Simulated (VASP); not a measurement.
# CoSi (P2_13) in VASP: notebook

Runs on CoSi. Level: PBE. Tasks: single point.

Program: VASP 6.6.1. These are calculated values, not measurements. Logs are shortened: lines on timing, memory, paths and dates and some standing lists are left out, and cuts for length are marked.

## (1) The cell of the first run

It takes space group P2_13 (No. 198, cubic). Conventional cell: a = 4.475 Å, b = 4.475 Å, c = 4.475 Å, α = 90.00°, β = 90.00°, γ = 90.00°. Co (site symmetry 3) has 7 Si at 2.33 to 2.47 Å and 6 Co at 2.75 Å within 3.1 Å. Si (site symmetry 3) has 7 Co at 2.33 to 2.47 Å and 6 Si at 2.77 Å within 3.1 Å.

## (2) Single point, PBE (11.20 Å³/atom)

INCAR

```
PREC = Accurate
ENCUT = 520
EDIFF = 1E-7
ISMEAR = 0
SIGMA = 0.1
LREAL = False
LASPH = True
NELM = 80
ALGO = Normal
ISIF = 2
LWAVE = False
LCHARG = True
GGA = PE
LELF = True
LVHAR = True
NBANDS = 36
```

KPOINTS

```
Automatic mesh
0
Gamma
  8 8 8
```

POSCAR

```
CoSi
1.0
    4.4747217063      0.0000000000      0.0000000000
    0.0000000000      4.4747217063      0.0000000000
    0.0000000000      0.0000000000      4.4747217063
Co Si
4 4
Direct
    0.1436092979      0.1436092979      0.1436092979
    0.3563907021      0.8563907021      0.6436092979
    0.6436092979      0.3563907021      0.8563907021
    0.8563907021      0.6436092979      0.3563907021
    0.8427832880      0.8427832880      0.8427832880
    0.6572167120      0.1572167120      0.3427832880
    0.3427832880      0.6572167120      0.1572167120
    0.1572167120      0.3427832880      0.6572167120
```

Potentials or basis: VASP PAW PBE potentials, release 64 (Co, Si).

The run is started by

```bash
cat potpaw_PBE.64/Co/POTCAR potpaw_PBE.64/Si/POTCAR > POTCAR
mpirun -np 1 vasp_std > vasp.out
```

OUTCAR:

```text
PREC = Accurate
   ENCUT = 520
   EDIFF = 1E-7
   ISMEAR = 0
   LREAL = False
   LASPH = True
   NELM = 80
   ISIF = 2
   GGA = PE

 ion  position               nearest neighbor table
   1  0.144  0.144  0.144-   5 2.33   6 2.35   7 2.35   8 2.35   7 2.47   8 2.47   6 2.47   3 2.75
                             4 2.75   2 2.75   2 2.75   4 2.75   3 2.75
   2  0.356  0.856  0.644-   6 2.33   5 2.35   7 2.35   8 2.35   7 2.47   8 2.47   5 2.47   1 2.75
                             1 2.75   3 2.75   3 2.75   4 2.75   4 2.75
   3  0.644  0.356  0.856-   7 2.33   6 2.35   5 2.35   8 2.35   8 2.47   6 2.47   5 2.47   1 2.75
                             4 2.75   2 2.75   2 2.75   4 2.75   1 2.75
   4  0.856  0.644  0.356-   8 2.33   6 2.35   7 2.35   5 2.35   6 2.47   5 2.47   7 2.47   1 2.75
                             3 2.75   2 2.75   1 2.75   2 2.75   3 2.75
   5  0.843  0.843  0.843-   1 2.33   2 2.35   3 2.35   4 2.35   3 2.47   4 2.47   2 2.47   6 2.77
                             7 2.77   8 2.77   6 2.77   8 2.77   7 2.77
   6  0.657  0.157  0.343-   2 2.33   1 2.35   3 2.35   4 2.35   3 2.47   4 2.47   1 2.47   8 2.77
                             5 2.77   5 2.77   7 2.77   7 2.77   8 2.77
   7  0.343  0.657  0.157-   3 2.33   2 2.35   1 2.35   4 2.35   4 2.47   2 2.47   1 2.47   8 2.77
                             5 2.77   8 2.77   6 2.77   6 2.77   5 2.77
   8  0.157  0.343  0.657-   4 2.33   2 2.35   3 2.35   1 2.35   2 2.47   1 2.47   3 2.47   7 2.77
                             5 2.77   7 2.77   5 2.77   6 2.77   6 2.77

  LATTYP: Found a simple cubic cell.
 ALAT       =     4.4747217063

  Lattice vectors:

 A1 = (   4.4747217063,   0.0000000000,   0.0000000000)
 A2 = (   0.0000000000,   4.4747217063,   0.0000000000)
 A3 = (   0.0000000000,   0.0000000000,   4.4747217063)

Analysis of symmetry for initial positions (statically):
=====================================================================
 Subroutine PRICEL returns:
 Original cell was already a primitive cell.

 Routine SETGRP: Setting up the symmetry group for a
 simple cubic supercell.

 Subroutine GETGRP returns: Found 12 space group operations
 (whereof  3 operations were pure point group operations)
 out of a pool of 48 trial point group operations.

The static configuration has the point symmetry C_3 .
 The point group associated with its full space group is T   .

Analysis of symmetry for dynamics (positions and initial velocities):
=====================================================================
 Subroutine PRICEL returns:
 Original cell was already a primitive cell.

 Routine SETGRP: Setting up the symmetry group for a
 simple cubic supercell.

 Subroutine GETGRP returns: Found 12 space group operations
 (whereof  3 operations were pure point group operations)
 out of a pool of 48 trial point group operations.

The dynamic configuration has the point symmetry C_3 .
 The point group associated with its full space group is T   .

 Subroutine INISYM returns: Found 12 space group operations
 (whereof  3 operations are pure point group operations),
 and found     1 'primitive' translations

----------------------------------------------------------------------------------------

                                     Primitive cell

  volume of cell :      89.5980

  direct lattice vectors                    reciprocal lattice vectors
     4.474721706  0.000000000  0.000000000     0.223477585  0.000000000  0.000000000
     0.000000000  4.474721706  0.000000000     0.000000000  0.223477585  0.000000000
     0.000000000  0.000000000  4.474721706     0.000000000  0.000000000  0.223477585

  length of vectors
     4.474721706  4.474721706  4.474721706     0.223477585  0.223477585  0.223477585

  position of ions in fractional coordinates (direct lattice)
     0.143609298  0.143609298  0.143609298
     0.356390702  0.856390702  0.643609298
     0.643609298  0.356390702  0.856390702
     0.856390702  0.643609298  0.356390702
     0.842783288  0.842783288  0.842783288
     0.657216712  0.157216712  0.342783288
     0.342783288  0.657216712  0.157216712
     0.157216712  0.342783288  0.657216712

  ion indices of the primitive-cell ions
   primitive index   ion index
                 1           1
                 2           2
                 3           3
                 4           4
                 5           5
                 6           6
                 7           7
                 8           8

----------------------------------------------------------------------------------------

 KPOINTS: Automatic mesh

Automatic generation of k-mesh.
 Grid dimensions read from file:
 generate k-points for:    8    8    8

 Generating k-lattice:

  Cartesian coordinates                     Fractional coordinates (reciprocal lattice)
     0.027934698  0.000000000  0.000000000     0.125000000  0.000000000  0.000000000
     0.000000000  0.027934698  0.000000000     0.000000000  0.125000000  0.000000000
     0.000000000  0.000000000  0.027934698     0.000000000  0.000000000  0.125000000

  Length of vectors
     0.027934698  0.027934698  0.027934698

  Shift w.r.t. Gamma in fractional coordinates (k-lattice)
     0.000000000  0.000000000  0.000000000

 Subroutine IBZKPT returns following result:
 ===========================================

 Found     45 irreducible k-points:

 Following reciprocal coordinates:
            Coordinates               Weight
  0.000000  0.000000  0.000000      1.000000
  0.125000  0.000000  0.000000      6.000000
  0.250000  0.000000  0.000000      6.000000
  0.375000  0.000000  0.000000      6.000000
  0.500000  0.000000  0.000000      3.000000
  0.125000  0.125000  0.000000     12.000000
[... 16 lines left out ...]
  0.250000  0.125000  0.125000     24.000000
  0.375000  0.125000  0.125000     24.000000
 [... further k-points ...]
   k-points           NKPTS =     45   k-points in BZ     NKDIM =     45   number of bands    NBANDS=     36
   number of dos      NEDOS =    301   number of ions     NIONS =      8
   total plane-waves  NPLWV =  46656
   dimension x,y,z NGX =    36 NGY =   36 NGZ =   36
   dimension x,y,z NGXF=    72 NGYF=   72 NGZF=   72
   ions per type =               4   4
   NGX,Y,Z   is equivalent  to a cutoff of  13.37, 13.37, 13.37 a.u.
   NGXF,Y,Z  is equivalent  to a cutoff of  26.75, 26.75, 26.75 a.u.
 SYSTEM =  unknown system
   PREC   = accura    normal or accurate (medium, high low for compatibility)
   ISTART =      0    job   : 0-new  1-cont  2-samecut
   ICHARG =      2    charge: 1-file 2-atom 10-const
   ISPIN  =      1    spin polarized calculation?
   LNONCOLLINEAR =      F non collinear calculations
   LSORBIT =      F    spin-orbit coupling
   LASPH  =      T    aspherical Exc in radial PAW
   ENCUT  =  520.0 eV  38.22 Ry    6.18 a.u.   8.32  8.32  8.32*2*pi/ulx,y,z
   NELM   =     80;   NELMIN=  2; NELMDL= -5     # of ELM steps
   EDIFF  = 0.1E-06   stopping-criterion for ELM
   LREAL  =      F    real-space projection
   EDIFFG = 0.1E-05   stopping-criterion for IOM
   NSW    =      0    number of steps for IOM
   IBRION =     -1    ionic relax: 0-MD 1-quasi-New 2-CG
   NFREE  =      0    steps in history (QN), initial steepest desc. (CG)
   ISIF   =      2    stress and relaxation
   ISYM   =      2    0-nonsym 1-usesym 2-fastsym
   POTIM  = 0.5000    time-step for ionic-motion
   TEBEG  =    0.0;   TEEND  =   0.0 temperature during run
   PSTRESS=    0.0 pullay stress
   NELECT =      52.0000    total number of electrons
   NUPDOWN=      -1.0000    fix difference up-down
   EMIN   =  10.00;   EMAX   =-10.00  energy-range for DOS
   EFERMI =   0.00;   METHOD = LEGACY
   ISMEAR =     0;   SIGMA  =   0.10  broadening in eV -4-tet -1-fermi 0-gaus
   EFERMI_NEDOS =   21; number of points for ismear=-14 and -15
   IALGO  =     38    algorithm
   IMIX   =      4    mixing-type and parameters
     AMIX     =   0.40;   BMIX     =  1.00
     AMIX_MAG =   1.60;   BMIX_MAG =  1.00
  volume/ion in A,a.u.               =      11.20        75.58
  Fermi-wavevector in a.u.,A,eV,Ry     =   1.365557  2.580529 25.371418  1.864747
  Thomas-Fermi vector in A             =   2.491775
   LORBIT       =      0    0 simple, 1 ext, 2 COOP (PROOUT), +10 PAW based schemes
   GGA     = PE    functional components
   LHFCALC =     F    Hartree Fock is set to
   AEXX    =    0.0000 exact exchange contribution
   IVDW    =     0    specifies the selected vdW correction
   LEPSILON=     F    determine dielectric tensor
   LRPA    =     F    only Hartree local field effects (RPA)
 non-spin polarized calculation
 Gauss-broadening in eV      SIGMA  =   0.10
  energy-cutoff  :      520.00
  volume of cell :       89.60
 maximum number of plane-waves:      2469
 NGX is ok and might be reduce to    36

 number of electron      52.0000015 magnetization

 Free energy of the ion-electron system (eV)
  ---------------------------------------------------
  ext. energy  EPLUGINS =         0.00000000
  ---------------------------------------------------
  free energy    TOTEN  =       -54.69909396 eV

  energy without entropy =      -54.69164880  energy(sigma->0) =      -54.69537138

 E-fermi :  11.6765     XC(G=0): -12.7175

 val. band max:       11.6538948232   @ k =   0.5000   0.5000   0.3750
 cond. band min:      11.7857383534   @ k =   0.5000   0.3750   0.3750
 fundamental gap:      0.1318435302
 Fermi energy:        11.6764569342

 k-point     1 :       0.0000    0.0000    0.0000
  band No.  band energies     occupation
      1      -1.7656      2.00000
      2       3.6226      2.00000
      3       3.6226      2.00000
      4       3.6226      2.00000
      5       6.3224      2.00000
      6       6.3224      2.00000
[... 28 lines left out ...]
     35      15.1230      0.00000
     36      16.4437      0.00000

 k-point     2 :       0.1250    0.0000    0.0000
  band No.  band energies     occupation
      1      -1.6519      2.00000
      2       2.8406      2.00000
      3       3.6962      2.00000
      4       4.1847      2.00000
      5       5.8941      2.00000
      6       6.3915      2.00000
[... 28 lines left out ...]
     35      15.5104      0.00000
     36      16.8690      0.00000
[... 817 lines left out ...]
     35      16.0687      0.00000
     36      16.6265      0.00000

 k-point    24 :       0.3750    0.1250    0.1250
  band No.  band energies     occupation
      1      -0.5466      2.00000
      2       1.0617      2.00000
      3       3.6511      2.00000
      4       4.5630      2.00000
      5       5.4865      2.00000
      6       6.2000      2.00000
[... 28 lines left out ...]
     35      16.3925      0.00000
     36      17.1355      0.00000

 [... further k-points ...]
[... 5 lines left out ...]
  --------------------------------------------------------------------------------------
  -------------------------------------------------------------------------------------
  Total       -3.4199515     -3.4199515     -3.4199515      0.0000000      0.0000000      0.0000000
  in kB      -61.1550666    -61.1550666    -61.1550666      0.0000000      0.0000000      0.0000000
  external PRESSURE =     -61.1550666 kB  Pullay stress =       0.0000000 kB

 VOLUME and BASIS-vectors are now :
 -----------------------------------------------------------------------------
  energy-cutoff  :      520.00
  volume of cell :       89.60
      direct lattice vectors                 reciprocal lattice vectors
     4.474721706  0.000000000  0.000000000     0.223477585  0.000000000  0.000000000
     0.000000000  4.474721706  0.000000000     0.000000000  0.223477585  0.000000000
     0.000000000  0.000000000  4.474721706     0.000000000  0.000000000  0.223477585

 POSITION                                       TOTAL-FORCE (eV/Angst)
 -----------------------------------------------------------------------------------
      0.64261      0.64261      0.64261         0.003431      0.003431      0.003431
      1.59475      3.83211      2.87997        -0.003431     -0.003431      0.003431
      2.87997      1.59475      3.83211         0.003431     -0.003431     -0.003431
      3.83211      2.87997      1.59475        -0.003431      0.003431     -0.003431
      3.77122      3.77122      3.77122        -0.003960     -0.003960     -0.003960
      2.94086      0.70350      1.53386         0.003960      0.003960     -0.003960
      1.53386      2.94086      0.70350        -0.003960      0.003960      0.003960
      0.70350      1.53386      2.94086         0.003960     -0.003960      0.003960
 -----------------------------------------------------------------------------------
    total drift:                               -0.000000      0.000000      0.000000

  FREE ENERGIE OF THE ION-ELECTRON SYSTEM (eV)
  ---------------------------------------------------
  free  energy   TOTEN  =       -54.6990939577 eV

  energy  without entropy=      -54.6916488045  energy(sigma->0) =      -54.69537138
```

It took 82 s on 1 thread of AMD EPYC 9R45 (Zen 5), shared host; peak memory 0.23 GiB.

Results:

```
Free energy            : -54.6991 eV
Pressure               : -6.1 GPa
Largest force          : 0.007 eV/Å
Band gap on the k mesh : zero (bands 26 and 27 overlap by 0.20 eV)
```

Forces on the atoms (eV/Å):
```
Co   0.003  0.003  0.003
Co  -0.003 -0.003  0.003
Co   0.003 -0.003 -0.003
Co  -0.003  0.003 -0.003
Si  -0.004 -0.004 -0.004
Si   0.004  0.004 -0.004
Si  -0.004  0.004  0.004
Si   0.004 -0.004  0.004
```

Caveat: the cell stands under tension. Spin polarisation is off, so any magnetic state and its effect on volume and gap are missing.

[end of part 1 of 2]

The gap in the log of VASP goes by the Fermi energy; the results here count the filled bands.